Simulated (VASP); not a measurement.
Set up this calculation in VASP 6.6.1, as the native input.

```
Task                   : relaxation of cell and atoms
Functional             : PBEsol
Potentials or basis    : VASP PAW PBE potentials, release 64 (Hf_pv, Si)
Cutoff                 : 500 eV
k mesh                 : 15 × 15 × 15
Occupations            : fermi-dirac, width 0.1 eV
Spin                   : no spin polarisation
Target pressure        : 190 GPa
Dipole correction      : no
Further INCAR settings : ALGO = Normal; EDIFF = 1e-07; IBRION = 2; EDIFFG = -0.005; NSW = 32; ISIF = 3
```

The structure of HfSi (CsCl type) lies in POSCAR:

```
HfSi
1.0
    2.7283322625      0.0000000000      0.0000000000
    0.0000000000      2.7283322625      0.0000000000
    0.0000000000      0.0000000000      2.7283322625
Hf Si
1 1
Direct
    0.0000000000      0.0000000000      0.0000000000
    0.5000000000      0.5000000000      0.5000000000
```

These files were run (other wordings do the same):

INCAR

```
SYSTEM = HfSi
PREC = Accurate ; ENCUT = 500
EDIFF = 1E-7 ; ISMEAR = -1
SIGMA = 0.1 ; LREAL = .False.
LASPH = .True. ; NELM = 120
ALGO = Normal ; ISIF = 3
LWAVE = .False. ; LCHARG = .False.
GGA = PS ; IBRION = 2
NSW = 32 ; EDIFFG = -0.005
PSTRESS = 1900.0 ; GGA_COMPAT = .False.
NELMIN = 4
```

KPOINTS

```
Automatic mesh
0
Gamma
  15 15 15
  0 0 0
```

Potentials or basis: VASP PAW PBE potentials, release 64 (Hf_pv, Si).

Run with:

```sh
$ cat potpaw_PBE.64/Hf_pv/POTCAR potpaw_PBE.64/Si/POTCAR > POTCAR
$ mpirun -np 1 vasp_std > vasp.out
```

Results of the run:

```
Relaxed volume                                             : 10.22 Å³/atom
Relaxed cell                                               : a = 2.735 Å, b = 2.735 Å, c = 2.735 Å, α = 90.00°, β = 90.00°, γ = 90.00°
Space group after relaxing (to 0.1 Å)                      : Pm-3m (No. 221)
Energy change on relaxing (the run minimises the enthalpy) : -83.7 meV/atom
Ionic steps                                                : 4
Pressure after relaxing                                    : 190.0 GPa
Band gap on the k mesh                                     : zero (bands 7 and 8 overlap by 5.59 eV)
```

Caveat: the cell is relaxed towards a set pressure, so the run minimises the enthalpy, not the energy; the PAW data sets were made with another functional, which shifts forces and pressure a little; spin-orbit coupling is left out, which moves the levels of the heavy elements.

Wall time 30 s on 1 thread of AMD EPYC 9R45 96-Core Processor (Zen 5), with other jobs on the host, peak memory 0.12 GiB.
